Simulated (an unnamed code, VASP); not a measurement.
# ReP in VASP and in the unnamed code

INCAR

```
SYSTEM = ReP
PREC     = Accurate       ! precision mode
ENCUT    = 520            ! plane-wave cutoff, eV
EDIFF    = 1E-6           ! SCF threshold, eV
ISMEAR   = 0              ! smearing method
SIGMA    = 0.05           ! smearing width, eV
LREAL    = .FALSE.        ! projectors in reciprocal space
LASPH    = .TRUE.         ! aspherical terms in the spheres
NELM     = 60             ! most SCF steps
ALGO     = Normal         ! electronic algorithm
ISIF     = 2              ! what is computed and relaxed
LWAVE    = .FALSE.        ! write WAVECAR
LCHARG   = .FALSE.        ! write CHGCAR
GGA      = PS             ! functional
NBANDS   = 20             ! bands
```

KPOINTS

```
regular mesh
0
G
  10 10 8
  0 0 0
```

POSCAR

```
ReP
1.0
    3.7486665524      0.0000000000      0.0000000000
   -1.8743332762      3.2464404647      0.0000000000
    0.0000000000      0.0000000000      5.0801924991
Re P
2 2
Direct
    0.0000000000      0.0000000000      0.0000000000
    0.0000000000      0.0000000000      0.5000000000
    0.3333333333      0.6666666667      0.2500000000
    0.6666666667      0.3333333333      0.7500000000
```

Input for the unnamed code:

```yaml
crystal:
  lattice:
    - [3.7486665524, 0.0, 0.0]
    - [-1.8743332762, 3.2464404647, 0.0]
    - [0.0, 0.0, 5.0801924991]
  atoms:
    - { symbol: Re, position: [0.0, 0.0, 0.0] }
    - { symbol: Re, position: [0.0, 0.0, 0.5] }
    - { symbol: P, position: [0.3333333333, 0.6666666667, 0.25] }
    - { symbol: P, position: [0.6666666667, 0.3333333333, 0.75] }
basis:
  ecutwfc: 420
  ecutrho_ratio: 4
kpoints:
  mp_grid: { grid: [10, 10, 8] }
hamiltonian:
  xc: pbesol
scf:
  occupations: { method: gaussian, width: 0.05 }
output:
  forces: true
  stress: true
  eigenvalues: true
  populations: true
```

Alike in both runs: task single point; functional PBEsol; k mesh 10 × 10 × 8; occupations gaussian, width 0.05 eV; no spin polarisation.

|  | VASP | unnamed code |
| --- | --- | --- |
| version | VASP 6.6.1 | unnamed code |
| potentials or method | VASP PAW PBE potentials, release 64 (Re, P) | scalar-relativistic, plane waves, PAW |
| plane-wave cutoff (eV) | 520 | 420 |
| valence electrons in the cell | 24 | 40 |

|  | VASP | unnamed code | unnamed code less VASP |
| --- | --- | --- | --- |
| gap on the k mesh at the Fermi level (eV) | none | none | - |
| pressure (GPa) | -5.6 | -6.4 | -0.78 |
| traceless stress, the component that is largest in VASP (GPa) | -1.35 | -1.03 | +0.326 |

VASP's potentials were made for PBE, not for PBEsol. A gap of «none» marks a metal or a gap that the smearing closes. VASP's potentials hold 24 valence electrons a cell and the unnamed code's 40, so a difference there can come from the potentials and not from the codes.

Neither program's run includes spin-orbit coupling.

Time and hardware:

- unnamed code: 2.6 s of wall time on 2 threads of an Arm Neoverse V2, started by `dft run input.yaml --threads 2 --pin off --max-ram 2662MiB --backend cpu --events-out ev --progress --plain --runs-dir out`.

Each time is that of a single run on a host shared with other jobs, which can slow it. A run may also have computed things that aren't shown. The unnamed code was a development build. These times show the scale of the cost.
